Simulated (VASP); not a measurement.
# B2H4CF6 in VASP: notebook, part 2 of 2

VASP 6.6.1. The steps go on from the part before.

**3. Single point, r2SCAN+D3(BJ)**

This run uses another cell than the first one, of 15.58 Å³/atom, 1.028 times its volume.

Contents of POSCAR:

```
B2H4CF6
1.0
    8.4693100000      0.0000000000      0.0000000000
    0.0000000000      8.4693100000      0.0000000000
    0.0000000000      0.0000000000      8.4693100000
C H B F
3 12 6 18
Direct
    0.4657049984      0.4400948838      0.6372419949
    0.5848410319      0.0977765603      0.3470648731
    0.3714706393      0.2475644415      0.0264130136
    0.5849591053      0.4777484825      0.6332747296
    0.3782952803      0.4290196014      0.7598611929
    0.4800745279      0.3074158343      0.6128362287
    0.4074830181      0.5098526326      0.5416379847
    0.7033394692      0.1431285429      0.2987492488
    0.4818220138      0.1735678585      0.2849346641
    0.5990098367      0.1100916131      0.4763906387
    0.5710146399     -0.0198717487      0.3110170722
    0.4885403888      0.1775705459      0.0313484806
    0.2794442522      0.1995676153     -0.0451040285
    0.3850372699      0.3541020461     -0.0243703442
    0.3226236848      0.2660429244      0.1506143948
    0.6847547203      0.8739436861      0.9684614213
    1.0029270389      0.4791299409      0.4411575441
    0.8344953721      0.9250812640      0.5927283332
    0.1227963081      0.9688628708      0.2613790262
    0.9622153399      0.3487179003      0.8319567946
    0.5770954186      0.5562554683      0.2064276783
    0.5737539422      0.7681853657      0.9935756278
    0.8362192434      0.8469875350      0.9570791481
    0.6381393526      1.0166943942      0.9418594903
    1.1065246165      0.5270795378      0.5379777101
    1.0412064265      0.4468014514      0.2916294244
    0.8468222323      0.4591873482      0.4563535872
    0.8343182621      1.0661317156      0.6530874416
    0.9217988242      0.8578148633      0.4702862453
    0.7201767322      0.8253683004      0.6437478378
    0.0932661575      0.8201258426      0.2236427761
    0.0251850505      1.0743850444      0.2035112660
    0.2388860486      0.9995029111      0.3460140200
    0.8636358806      0.4561528625      0.8328777669
    1.0854012901      0.3296962799      0.7214165026
    0.9543398459      0.2216473361      0.9256834382
    0.6616241465      0.4542991106      0.1227372714
    0.6556024044      0.6753796944      0.2689357220
    0.4187944472      0.5433264339      0.2114694113
```

Contents of INCAR.step1:

```
SYSTEM = B2H4CF6
ALGO = Normal
EDIFF = 1E-4
ENCUT = 520
GGA = PE
ISMEAR = -1
LASPH = .TRUE.
LCHARG = .FALSE.
LREAL = Auto
LWAVE = .TRUE.
NBANDS = 109
NELM = 60
PREC = Accurate
SIGMA = 0.05
```

Contents of INCAR.step2:

```
SYSTEM = B2H4CF6
ALGO = Normal
EDIFF = 1E-7
ENCUT = 520
ISIF = 2
ISMEAR = -1
ISTART = 1
IVDW = 12
LASPH = .TRUE.
LCHARG = .TRUE.
LELF = .TRUE.
LMIXTAU = .TRUE.
LREAL = Auto
LVHAR = .TRUE.
LWAVE = .FALSE.
METAGGA = R2SCAN
NBANDS = 109
NELM = 60
PREC = Accurate
SIGMA = 0.05
VDW_A1 = 0.49484001
VDW_A2 = 5.73083694
VDW_S6 = 1.0
VDW_S8 = 0.78981345
```

Contents of KPOINTS:

```
k-points
0
G
  1 1 1
  0 0 0
```

Potentials or basis: VASP PAW PBE potentials, release 64 (C, H, B, F).

The run is started by

```console
> cat potpaw_PBE.64/C/POTCAR potpaw_PBE.64/H/POTCAR potpaw_PBE.64/B/POTCAR potpaw_PBE.64/F/POTCAR > POTCAR
> cp INCAR.step1 INCAR
> mpirun -np 1 vasp_gam > vasp.out
> cp INCAR.step2 INCAR
> mpirun -np 1 vasp_gam > vasp.out
```

Wall time 3.7 min (1 thread of Intel Xeon 6975P-C (Granite Rapids), shared host); peak memory 0.65 GiB.

The run converged. Its results:

```yaml
Free_energy: -241.9003 eV
Pressure: -0.4 GPa
Largest_force: 6.594 eV/Å
Band_gap_on_the_k_mesh: 6.53 eV
Dispersion_energy_per_atom: -0.016 eV
```

Forces in eV/Å, atoms in the order of the input:
```
C   -2.864 -2.368  1.289
C    0.498  3.341 -1.105
C    0.467 -2.939  2.953
H    0.973  0.793  1.302
H    2.717  1.131 -2.934
H   -0.633  1.542 -0.415
H   -0.111 -0.959  0.643
H   -1.400 -0.463  0.258
H    2.185 -1.416  1.847
H   -0.780 -0.022 -0.578
H   -0.223 -1.526 -0.221
H   -2.106  1.127 -0.278
H   -0.403 -1.199 -0.307
H    0.996  3.303 -1.057
H    0.498 -0.203 -1.406
B   -0.021 -0.161 -0.484
B   -1.795 -0.761 -3.339
B   -1.100 -2.765 -1.539
B   -2.936 -1.583 -2.229
B    4.157 -4.991 -1.135
B   -0.502 -0.206 -1.001
F    0.116 -0.632  0.063
F    0.441 -0.777  0.280
F   -0.327  1.363 -0.216
F    0.709  1.229  1.020
F    0.865 -0.014  0.103
F    0.280  0.254  1.544
F    0.934  0.266 -0.412
F   -0.742  1.916  2.135
F    0.831  0.641 -0.040
F    0.144 -0.473 -0.265
F   -0.141  0.677  0.114
F    2.926  1.182  2.294
F   -2.118  3.010 -0.143
F   -1.969  0.469  1.863
F   -0.257  0.880  0.017
F   -0.356 -0.070  0.324
F   -0.330  0.090  0.662
F    1.379  0.314  0.393
```

Stress tensor (GPa, compression positive):
```
-1.56  0.63  1.86
 0.63  1.69 -0.02
 1.86 -0.02 -1.23
```

Levels at points of the mesh, in eV from the valence-band top:
```csv
k point,band 81,band 82,band 83,band 84,band 85,band 86,band 87,band 88
"(0.00, 0.00, 0.00)",-1.21,-1.03,-0.76,0.00,6.53,7.34,7.95,8.05
```

Caveat: the k points lie up to 0.74 Å⁻¹ apart; the PAW data sets were made with another functional, which shifts forces and pressure a little.

**4. Single point, r2SCAN+D3(BJ)**

This run uses another cell than the first one, of 15.84 Å³/atom, 1.045 times its volume.

Contents of POSCAR:

```
B2H4CF6
1.0
    8.5172090000      0.0000000000      0.0000000000
    0.0000000000      8.5172090000      0.0000000000
    0.0000000000      0.0000000000      8.5172090000
C H B F
3 12 6 18
Direct
    0.4539632643      0.4436899458      0.6320380303
    0.5808123295      0.1011129350      0.3353328538
    0.3612920618      0.2287486429      0.0232235701
    0.5592794541      0.4880706814      0.5949131928
    0.4791945343      0.4498069732      0.7827446761
    0.4359057057      0.3390547303      0.5877159995
    0.3446903792      0.5030286330      0.5985646237
    0.7018261499      0.1265555418      0.2938638702
    0.4983909635      0.1837691197      0.2759119801
    0.5597725734      0.1440025717      0.4604207787
    0.5482429749     -0.0213332795      0.3227935348
    0.4584013378      0.1372632749      0.0024538555
    0.2618463396      0.1659698617     -0.0097332354
    0.3849500464      0.3281121785     -0.0288122553
    0.3557738222      0.2526884100      0.1522094855
    0.6759608693      0.8739952254      0.9645178368
    1.0063155665      0.4680171638      0.4328648035
    0.8362011546      0.9150297944      0.5920131818
    0.1159652182      0.9588821878      0.2597447121
    0.9684393092      0.3479191364      0.8363303049
    0.5837827861      0.5564381478      0.1995254549
    0.5819042365      0.7504923268      0.9935296880
    0.8300254226      0.8425764825      0.9599506129
    0.6331064554      1.0164127709      0.9355529493
    1.1175257059      0.5432530774      0.5296922971
    1.0519291002      0.4468717393      0.2840249664
    0.8505133548      0.4494430042      0.4662325417
    0.8336064079      1.0663117460      0.6452935463
    0.9212290082      0.8706960226      0.4796759126
    0.7241808907      0.8227225609      0.6375210471
    0.0962169650      0.8146917611      0.2233008489
    0.0147113920      1.0649028338      0.2234652220
    0.2420863454      0.9924964856      0.3502673235
    0.8679486437      0.4783609279      0.8289100338
    1.0761623908      0.3429644617      0.7229950562
    0.9380420276      0.2463483049      0.9399675410
    0.6676952509      0.4521316783      0.1298312628
    0.6579620155      0.6756438641      0.2783893174
    0.4305400983      0.5537259917      0.2160449509
```

Contents of INCAR.step1:

```
SYSTEM = B2H4CF6
PREC = Accurate ; ENCUT = 520
ISMEAR = -1 ; SIGMA = 0.05
LREAL = Auto ; LASPH = .TRUE.
NELM = 80 ; NBANDS = 109
GGA = PE ; ALGO = Normal
EDIFF = 1E-4 ; LWAVE = .TRUE.
LCHARG = .FALSE.
```

Contents of INCAR.step2:

```
SYSTEM = B2H4CF6
PREC = Accurate ; ENCUT = 520
EDIFF = 1E-6 ; ISMEAR = -1
SIGMA = 0.05 ; LREAL = Auto
LASPH = .TRUE. ; NELM = 80
ALGO = Normal ; ISIF = 2
LWAVE = .FALSE. ; LCHARG = .TRUE.
METAGGA = R2SCAN ; LMIXTAU = .TRUE.
IVDW = 12 ; VDW_S6 = 1.0
VDW_S8 = 0.78981345 ; VDW_A1 = 0.49484001
VDW_A2 = 5.73083694 ; LELF = .TRUE.
LVHAR = .TRUE. ; NBANDS = 109
ISTART = 1
```

Contents of KPOINTS:

```
Automatic mesh
0
G
  1 1 1
  0 0 0
```

The run is started by

```console
> cat potpaw_PBE.64/C/POTCAR potpaw_PBE.64/H/POTCAR potpaw_PBE.64/B/POTCAR potpaw_PBE.64/F/POTCAR > POTCAR
> cp INCAR.step1 INCAR
> mpirun -np 1 vasp_gam > vasp.out
> cp INCAR.step2 INCAR
> mpirun -np 1 vasp_gam > vasp.out
```

Wall time 3.8 min (1 thread of Intel Xeon 6975P-C (Granite Rapids), shared host); peak memory 0.65 GiB.

Results (log left out):

```
Free energy                : -241.9456 eV
Pressure                   : -0.1 GPa
Largest force              : 7.005 eV/Å
Band gap on the k mesh     : 6.64 eV
Dispersion energy per atom : -0.016 eV
```

Forces on the atoms (eV/Å):
```
C   -0.994  3.611  5.920
C   -0.331  1.935  1.099
C    1.732 -5.041  3.874
H    1.931  1.374 -1.389
H   -1.138 -0.554 -3.821
H   -0.303 -5.071 -1.142
H    0.841  0.698  0.438
H   -0.586 -0.157  0.388
H    0.719 -1.075 -0.070
H    0.810 -0.927 -0.990
H   -0.124  0.001 -0.077
H   -1.225  1.786  0.467
H   -1.931 -0.291 -0.754
H    0.699  4.203 -2.754
H   -0.198 -0.247 -0.976
B    1.520 -1.877 -0.013
B    0.403  2.168 -0.001
B   -2.264  2.917  1.443
B    1.819  0.393  1.922
B   -1.638  3.829 -2.278
B    0.279  2.261  1.890
F   -0.066  1.122 -0.351
F   -0.539  0.119  0.133
F   -0.487  0.316 -0.154
F   -2.684 -1.309 -1.802
F   -0.265 -0.386  1.104
F    2.357 -0.003  0.160
F    0.626 -1.429 -0.320
F    2.388 -0.623 -1.977
F   -0.814 -0.828  0.994
F   -0.263 -1.863 -0.903
F   -0.797  1.219 -0.460
F   -0.794  0.212 -0.632
F    1.553 -1.706  0.158
F   -0.268 -0.830  1.107
F    0.183 -1.719  1.379
F    0.342 -0.894 -0.681
F   -0.312 -0.952 -0.582
F   -0.181 -0.381 -0.350
```

Stress tensor (GPa, compression positive):
```
-0.91  0.35 -1.18
 0.35  1.67 -1.43
-1.18 -1.43 -1.09
```

Levels at points of the mesh, in eV from the valence-band top:
```csv
k point,band 82,band 83,band 84,band 85,band 86,band 87
"(0.00, 0.00, 0.00)",-0.73,-0.25,0.00,6.64,7.44,7.91
```

Caveat: the k points lie up to 0.74 Å⁻¹ apart; the PAW data sets were made with another functional, which shifts forces and pressure a little.

**5. Overview**

```tsv
cell	gap on the mesh (eV)	pressure (GPa)	largest force (eV/Å)
a = 8.393 Å, 39 atoms	6.44	0.5	6.17
a = 8.469 Å, 39 atoms	6.53	-0.4	6.59
a = 8.517 Å, 39 atoms	6.64	-0.1	7.01
```

Alike in all rows: task single point; level r2SCAN+D3(BJ); potentials or basis VASP PAW PBE potentials, release 64 (C, H, B, F); no spin polarisation; k mesh 1 × 1 × 1; cutoff (eV) 520; smearing fermi-dirac 0.05 eV.

Caveats: all runs use coarse meshes; the PAW data sets were made with another functional, which shifts forces and pressure a little.

Absolute energies hang on the potentials; compare differences alone.
